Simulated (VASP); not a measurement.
## AlHg: single point with PBE

System: AlHg, a sheet with vacuum.

```
Al Hg
1.0
     4.57657    0.00000    0.00000
    -2.28828    3.96342    0.00000
     0.00000    0.00000   23.80000
Al Hg
1 1
Direct
  0.33333 0.66667 0.29412
  0.00000 0.00000 0.29412
```

The cell was generated, and may not be a known phase.

```json
{"Program": "VASP 6.6.1", "Task": "single point", "Functional": "PBE", "Potentials or basis": "VASP PAW PBE potentials, release 64 (Al, Hg)", "Cutoff": "400 eV", "k mesh": "6 × 6 × 1", "Occupations": "gaussian, width 0.1 eV", "Spin": "no spin polarisation"}
```

```yaml
Band_gap_on_the_k_mesh: zero (an odd number of electrons rules out a gap without spin polarisation)
```

Levels at points of the mesh, in eV from the Fermi level:
| k point | band 4 | band 5 | band 6 | band 7 | band 8 | band 9 | band 10 | band 11 |
| --- | --- | --- | --- | --- | --- | --- | --- | --- |
| (0.00, 0.00, 0.00) | -7.05 | -7.05 | -6.29 | -0.54 | 2.28 | 2.28 | 2.57 | 3.29 |
| (0.50, 0.00, 0.00) | -7.14 | -7.07 | -4.97 | -3.63 | 0.52 | 1.29 | 2.85 | 3.21 |

Run time: 52 s on 1 thread of Intel Xeon 8481C, on a shared host, peak memory 0.38 GiB.

Caveat: spin-orbit coupling is left out, which moves the levels of the heavy elements.
